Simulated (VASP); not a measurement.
# Mo3F in VASP: single point with PBE

Aim: the single point of Mo3F with PBE.

Everything below comes from runs of VASP 6.6.1. Logs are shortened: lines on timing, memory, paths and dates and some standing lists are left out, and cuts for length are marked.

### Step 1. The cell of the first run

The cell holds a slab with vacuum, 4 atoms: a = 2.737 Å, b = 2.737 Å, c = 21.308 Å, α = 90.00°, β = 90.00°, γ = 109.47°.

### Step 2. Single point, PBE, collinear spin

INCAR

```
PREC = Accurate
ENCUT = 520
EDIFF = 1E-7
ISMEAR = 0
SIGMA = 0.1
LREAL = False
LASPH = True
NELM = 150
ALGO = Normal
ISIF = 2
LWAVE = False
LCHARG = False
ISPIN = 2
MAGMOM = 0 0 0 1
LORBIT = 11
LMAXMIX = 4
LDIPOL = True
IDIPOL = 3
DIPOL = 0.5 0.5 0.332
GGA = PE
NBANDS = 36
```

KPOINTS

```
regular mesh
0
Gamma
  10 10 1
```

POSCAR

```
Mo3F
1.0
    2.7370454666      0.0000000000      0.0000000000
   -0.9123484889      2.5805112132      0.0000000000
    0.0000000000      0.0000000000     21.3082440453
Mo F
3 1
Direct
    0.5000000000      0.5000000000      0.1877207710
    0.0000000000      0.0000000000      0.2888166432
    0.5000000000      0.5000000000      0.3899074944
    0.8333333333      0.5000000000      0.4621799912
```

Potentials or basis: VASP PAW PBE potentials, release 64 (Mo_sv, F).

Started as:

```sh
$ cat potpaw_PBE.64/Mo_sv/POTCAR potpaw_PBE.64/F/POTCAR > POTCAR
$ mpirun -np 1 vasp_std > vasp.out
```

OUTCAR:

```text
PREC = Accurate
   ENCUT = 520
   EDIFF = 1E-7
   ISMEAR = 0
   LREAL = False
   LASPH = True
   NELM = 150
   ISIF = 2
   ISPIN = 2
   LORBIT = 11
   GGA = PE

 ion  position               nearest neighbor table
   1  0.500  0.500  0.188-   2 2.67   2 2.67   2 3.10   2 3.10
   2  0.000  0.000  0.289-   3 2.67   3 2.67   1 2.67   1 2.67   3 3.10   3 3.10   1 3.10   1 3.10

   3  0.500  0.500  0.390-   4 1.79   4 2.39   2 2.67   2 2.67   2 3.10   2 3.10
   4  0.833  0.500  0.462-   3 1.79   3 2.39

  LATTYP: Found a base centered orthorhombic cell.
 ALAT       =     3.1604678739
 B/A-ratio  =     1.4142135624
 C/A-ratio  =     6.7421169572

  Lattice vectors:

 A1 = (   2.7370454666,   0.0000000000,   0.0000000000)
 A2 = (  -0.9123484889,   2.5805112132,   0.0000000000)
 A3 = (   0.0000000000,   0.0000000000,  21.3082440453)

Analysis of symmetry for initial positions (statically):
=====================================================================
 Subroutine PRICEL returns:
 Original cell was already a primitive cell.

 Routine SETGRP: Setting up the symmetry group for a
 base centered orthorhombic supercell.

 Subroutine GETGRP returns: Found  1 space group operations
 (whereof  1 operations were pure point group operations)
 out of a pool of  8 trial point group operations.

The static configuration has the point symmetry C_1 .

Analysis of symmetry for dynamics (positions and initial velocities):
=====================================================================
 Subroutine PRICEL returns:
 Original cell was already a primitive cell.

 Routine SETGRP: Setting up the symmetry group for a
 base centered orthorhombic supercell.

 Subroutine GETGRP returns: Found  1 space group operations
 (whereof  1 operations were pure point group operations)
 out of a pool of  8 trial point group operations.

The dynamic configuration has the point symmetry C_1 .

Analysis of structural, dynamic, and magnetic symmetry:
=====================================================================
 Subroutine PRICEL returns:
 Original cell was already a primitive cell.

 Routine SETGRP: Setting up the symmetry group for a
 base centered orthorhombic supercell.

 Subroutine GETGRP returns: Found  1 space group operations
 (whereof  1 operations were pure point group operations)
 out of a pool of  8 trial point group operations.

The overall configuration has the point symmetry C_1 .

 Subroutine INISYM returns: Found  1 space group operations
 (whereof  1 operations are pure point group operations),
 and found     1 'primitive' translations

----------------------------------------------------------------------------------------

                                     Primitive cell

  volume of cell :     150.4996

  direct lattice vectors                    reciprocal lattice vectors
     2.737045467  0.000000000  0.000000000     0.365357467  0.129173371  0.000000000
    -0.912348489  2.580511213  0.000000000     0.000000000  0.387520114  0.000000000
     0.000000000  0.000000000 21.308244045     0.000000000  0.000000000  0.046930193

  length of vectors
     2.737045467  2.737045467 21.308244045     0.387520114  0.387520114  0.046930193

  position of ions in fractional coordinates (direct lattice)
     0.500000000  0.500000000  0.187720771
     0.000000000  0.000000000  0.288816643
     0.500000000  0.500000000  0.389907494
     0.833333333  0.500000000  0.462179991

  ion indices of the primitive-cell ions
   primitive index   ion index
                 1           1
                 2           2
                 3           3
                 4           4

----------------------------------------------------------------------------------------

 KPOINTS: regular mesh

Automatic generation of k-mesh.
 Grid dimensions read from file:
 generate k-points for:   10   10    1

 Generating k-lattice:

  Cartesian coordinates                     Fractional coordinates (reciprocal lattice)
     0.036535747  0.012917337  0.000000000     0.100000000 -0.000000000  0.000000000
     0.000000000  0.038752011  0.000000000     0.000000000  0.100000000  0.000000000
     0.000000000  0.000000000  0.046930193     0.000000000  0.000000000  1.000000000

  Length of vectors
     0.038752011  0.038752011  0.046930193

  Shift w.r.t. Gamma in fractional coordinates (k-lattice)
     0.000000000  0.000000000  0.000000000

 Subroutine IBZKPT returns following result:
 ===========================================

 Found     52 irreducible k-points:

 Following reciprocal coordinates:
            Coordinates               Weight
  0.000000  0.000000  0.000000      1.000000
  0.100000  0.000000  0.000000      2.000000
  0.000000  0.100000  0.000000      2.000000
  0.200000  0.000000  0.000000      2.000000
  0.000000  0.200000  0.000000      2.000000
  0.300000 -0.000000  0.000000      2.000000
[... 16 lines left out ...]
 -0.300000  0.100000  0.000000      2.000000
  0.100000 -0.300000  0.000000      2.000000
 [... further k-points ...]
   k-points           NKPTS =     52   k-points in BZ     NKDIM =     52   number of bands    NBANDS=     36
   number of dos      NEDOS =    301   number of ions     NIONS =      4
   total plane-waves  NPLWV =  64000
   dimension x,y,z NGX =    20 NGY =   20 NGZ =  160
   dimension x,y,z NGXF=    40 NGYF=   40 NGZF=  320
   ions per type =               3   1
   NGX,Y,Z   is equivalent  to a cutoff of  12.15, 12.15, 12.48 a.u.
   NGXF,Y,Z  is equivalent  to a cutoff of  24.30, 24.30, 24.97 a.u.
 SYSTEM =  unknown system
   PREC   = accura    normal or accurate (medium, high low for compatibility)
   ISTART =      0    job   : 0-new  1-cont  2-samecut
   ICHARG =      2    charge: 1-file 2-atom 10-const
   ISPIN  =      2    spin polarized calculation?
   LNONCOLLINEAR =      F non collinear calculations
   LSORBIT =      F    spin-orbit coupling
   LASPH  =      T    aspherical Exc in radial PAW
   ENCUT  =  520.0 eV  38.22 Ry    6.18 a.u.   5.09  5.09 39.62*2*pi/ulx,y,z
   NELM   =    150;   NELMIN=  2; NELMDL= -5     # of ELM steps
   EDIFF  = 0.1E-06   stopping-criterion for ELM
   LREAL  =      F    real-space projection
   EDIFFG = 0.1E-05   stopping-criterion for IOM
   NSW    =      0    number of steps for IOM
   IBRION =     -1    ionic relax: 0-MD 1-quasi-New 2-CG
   NFREE  =      0    steps in history (QN), initial steepest desc. (CG)
   ISIF   =      2    stress and relaxation
   ISYM   =      2    0-nonsym 1-usesym 2-fastsym
   POTIM  = 0.5000    time-step for ionic-motion
   TEBEG  =    0.0;   TEEND  =   0.0 temperature during run
   PSTRESS=    0.0 pullay stress
   NELECT =      49.0000    total number of electrons
   NUPDOWN=      -1.0000    fix difference up-down
   EMIN   =  10.00;   EMAX   =-10.00  energy-range for DOS
   EFERMI =   0.00;   METHOD = LEGACY
   ISMEAR =     0;   SIGMA  =   0.10  broadening in eV -4-tet -1-fermi 0-gaus
   EFERMI_NEDOS =   21; number of points for ismear=-14 and -15
   IALGO  =     38    algorithm
   IMIX   =      4    mixing-type and parameters
     AMIX     =   0.40;   BMIX     =  1.00
     AMIX_MAG =   1.60;   BMIX_MAG =  1.00
  volume/ion in A,a.u.               =      37.62       253.91
  Fermi-wavevector in a.u.,A,eV,Ry     =   1.126233  2.128272 17.257651  1.268402
  Thomas-Fermi vector in A             =   2.262914
   LORBIT       =     11    0 simple, 1 ext, 2 COOP (PROOUT), +10 PAW based schemes
   GGA     = PE    functional components
   LHFCALC =     F    Hartree Fock is set to
   AEXX    =    0.0000 exact exchange contribution
   IVDW    =     0    specifies the selected vdW correction
   LEPSILON=     F    determine dielectric tensor
   LRPA    =     F    only Hartree local field effects (RPA)
 spin polarized calculation
 Gauss-broadening in eV      SIGMA  =   0.10
  energy-cutoff  :      520.00
  volume of cell :      150.50
 maximum number of plane-waves:      4094
   NGX = 11   NGY = 11   NGZ = 79

 dipolmoment           0.000000      0.000000     -0.008468 electrons x Angstroem

 number of electron      48.9999992 magnetization       0.0000083

 dipolmoment           0.000000      0.000000      0.035437 electrons x Angstroem

 Free energy of the ion-electron system (eV)
  ---------------------------------------------------
  ext. energy  EPLUGINS =         0.00000000
  ---------------------------------------------------
  free energy    TOTEN  =       -35.09146890 eV

  energy without entropy =      -35.06970027  energy(sigma->0) =      -35.08058459

 E-fermi :   0.9580     XC(G=0):  -5.4995

 val. band max:        0.9532361451   @ k =  -0.4000   0.3000   0.0000
 cond. band min:       0.9589326192   @ k =   0.2000   0.4000   0.0000
 fundamental gap:      0.0056964741
 Fermi energy:         0.9579595687

 spin component 1

 k-point     1 :       0.0000    0.0000    0.0000
  band No.  band energies     occupation
      1     -60.7364      1.00000
      2     -60.2563      1.00000
      3     -60.0140      1.00000
      4     -35.4834      1.00000
      5     -34.6200      1.00000
      6     -34.3217      1.00000
[... 925 lines left out ...]
     35       7.4409      0.00000
     36       7.8180      0.00000

 [... further k-points ...]

 spin component 2

 k-point     1 :       0.0000    0.0000    0.0000
  band No.  band energies     occupation
      1     -60.7364      1.00000
      2     -60.2563      1.00000
      3     -60.0140      1.00000
      4     -35.4834      1.00000
      5     -34.6200      1.00000
      6     -34.3217      1.00000
[... 925 lines left out ...]
     35       7.4362      0.00000
     36       7.8080      0.00000

 [... further k-points ...]

------------------------ aborting loop because EDIFF is reached ----------------------------------------

 vacuum level on the upper side and lower side of the slab       (xc-potential included)         0.450        -0.455

  FORCE on cell =-STRESS in cart. coord.  units (eV):
  Direction    XX          YY          ZZ          XY          YZ          ZX
  --------------------------------------------------------------------------------------
  -------------------------------------------------------------------------------------
  Total        1.2593924      0.5561987      8.2398094      0.3157975      0.2515698      4.8082854
  in kB       13.4071427      5.9211377     87.7187282      3.3618922      2.6781420     51.1876744
  external PRESSURE =      35.6823362 kB  Pullay stress =       0.0000000 kB

 VOLUME and BASIS-vectors are now :
 -----------------------------------------------------------------------------
  energy-cutoff  :      520.00
  volume of cell :      150.50
      direct lattice vectors                 reciprocal lattice vectors
     2.737045467  0.000000000  0.000000000     0.365357467  0.129173371  0.000000000
    -0.912348489  2.580511213  0.000000000     0.000000000  0.387520114  0.000000000
     0.000000000  0.000000000 21.308244045     0.000000000  0.000000000  0.046930193

 POSITION                                       TOTAL-FORCE (eV/Angst)
 -----------------------------------------------------------------------------------
      0.91235      1.29026      4.00000         0.053497      0.002570      0.009265
      0.00000      0.00000      6.15418        -0.344687     -0.067768     -0.522567
      0.91235      1.29026      8.30824        -2.498634     -0.009540     -4.171046
      1.82470      1.29026      9.84824         2.789823      0.074737      4.684348
 -----------------------------------------------------------------------------------
    total drift:                               -0.000006     -0.000565     -0.000487

  FREE ENERGIE OF THE ION-ELECTRON SYSTEM (eV)
  ---------------------------------------------------
  free  energy   TOTEN  =       -35.0914689010 eV

  energy  without entropy=      -35.0697002722  energy(sigma->0) =      -35.08058459

 vacuum level on the upper side and lower side of the slab         6.545         5.598

 total charge

# of ion       s       p       d       tot
------------------------------------------
    1        2.375   6.128   3.913  12.416
    2        2.387   6.217   3.950  12.554
    3        2.369   6.212   4.026  12.607
    4        1.752   4.361   0.000   6.113
--------------------------------------------------
tot          8.882  22.918  11.889  43.689

 magnetization (x)

# of ion       s       p       d       tot
------------------------------------------
    1        0.000   0.000   0.000   0.000
    2        0.000   0.000   0.000   0.000
    3        0.000   0.000   0.000   0.000
    4        0.000   0.000   0.000   0.000
--------------------------------------------------
tot          0.000   0.000   0.000   0.000
```

It took 28 min on 1 thread of Oxide Virtual Turin-like, shared host; peak memory 0.51 GiB.

What came out:

| Item | Value |
| --- | --- |
| Free energy | -35.0915 eV |
| Largest force | 5.453 eV/Å |
| Net moment | 0.00 μB per cell |
| Valence electrons inside the program's atomic spheres | Mo 12.42, 12.55, 12.61; F 6.11 |

Forces in eV/Å, atoms in the order of the input:
```
Mo   0.053  0.003  0.009
Mo  -0.345 -0.068 -0.523
Mo  -2.499 -0.010 -4.171
F    2.790  0.075  4.684
```

Levels at points of the mesh, in eV from the Fermi level:
Spin up:
| k point | band 21 | band 22 | band 23 | band 24 | band 25 | band 26 | band 27 | band 28 | band 29 | band 30 |
| --- | --- | --- | --- | --- | --- | --- | --- | --- | --- | --- |
| (0.00, 0.00, 0.00) | -2.26 | -1.52 | -1.28 | -1.12 | -0.79 | 0.57 | 0.90 | 1.30 | 1.39 | 1.62 |
| (0.50, 0.00, 0.00) | -2.89 | -1.86 | -0.69 | 1.02 | 1.19 | 1.33 | 1.65 | 1.97 | 2.45 | 2.68 |
| (0.00, 0.50, 0.00) | -2.70 | -2.23 | -0.93 | 0.68 | 1.26 | 1.48 | 1.64 | 2.02 | 2.47 | 2.60 |
| (0.50, 0.50, 0.00) | -2.81 | -2.31 | -0.34 | 0.88 | 1.07 | 1.67 | 2.67 | 3.24 | 3.65 | 4.14 |
Spin down:
| k point | band 22 | band 23 | band 24 | band 25 | band 26 | band 27 | band 28 | band 29 |
| --- | --- | --- | --- | --- | --- | --- | --- | --- |
| (0.00, 0.00, 0.00) | -1.52 | -1.28 | -1.12 | -0.79 | 0.57 | 0.90 | 1.30 | 1.39 |
| (0.50, 0.00, 0.00) | -1.86 | -0.69 | 1.02 | 1.19 | 1.33 | 1.65 | 1.97 | 2.45 |
| (0.00, 0.50, 0.00) | -2.23 | -0.93 | 0.68 | 1.26 | 1.48 | 1.64 | 2.02 | 2.47 |
| (0.50, 0.50, 0.00) | -2.31 | -0.34 | 0.88 | 1.07 | 1.67 | 2.67 | 3.24 | 3.65 |
